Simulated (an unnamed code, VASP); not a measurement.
## AgBr in VASP and in the unnamed code

```
CELL_PARAMETERS angstrom
4.09212 0.00000 0.04146
0.00000 4.09190 0.00000
-0.05767 0.00000 5.78353
ATOMIC_POSITIONS crystal
Ag 0.74997 0.75000 0.74998
Ag 0.25003 0.25000 0.25002
Br 0.24998 0.25000 0.75000
Br 0.75002 0.75000 0.25000
```

Alike in both runs: task single point; functional PBE0; k mesh 4 × 4 × 4; no spin polarisation.

|  | VASP | unnamed code |
| --- | --- | --- |
| version | VASP 6.6.1 | unnamed code |
| potentials or method | VASP PAW PBE potentials, release 64 (Ag, Br) | plane waves, PAW |
| plane-wave cutoff (eV) | 400 | 420 |
| occupations | gaussian, width 0.01 eV | fixed |
| valence electrons in the cell | 36 | 52 |

```csv
,VASP,unnamed code,unnamed code less VASP
gap on the k mesh at the Fermi level (eV),2.69,2.69,+0.008
pressure (GPa),0.5,0.9,+0.36
"traceless stress, the component that is largest in VASP (GPa)",-0.10,-0.11,-0.008
```

VASP's potentials hold 36 valence electrons a cell and the unnamed code's 52, so a difference there can come from the potentials and not from the codes. The unnamed code's warnings: stress exchange threshold loose, stress scf threshold loose.

Run times:

|  | VASP | unnamed code |
| --- | --- | --- |
| wall time | not given | 240 s |
| run on | 4 cores (one MPI rank each) | 2 threads |
| processor | AMD EPYC 7571 | Arm Neoverse N1 |
| launch command | `mpirun -np 4 vasp_std > vasp.out` | `dft run input.yaml --threads 2 --pin off --max-ram 2211MiB --backend cpu --events-out ev --progress --plain --runs-dir out` |

Each run was timed once on a host shared with other jobs, which can slow it. A time includes anything else that the run computed. The unnamed code was a development build.
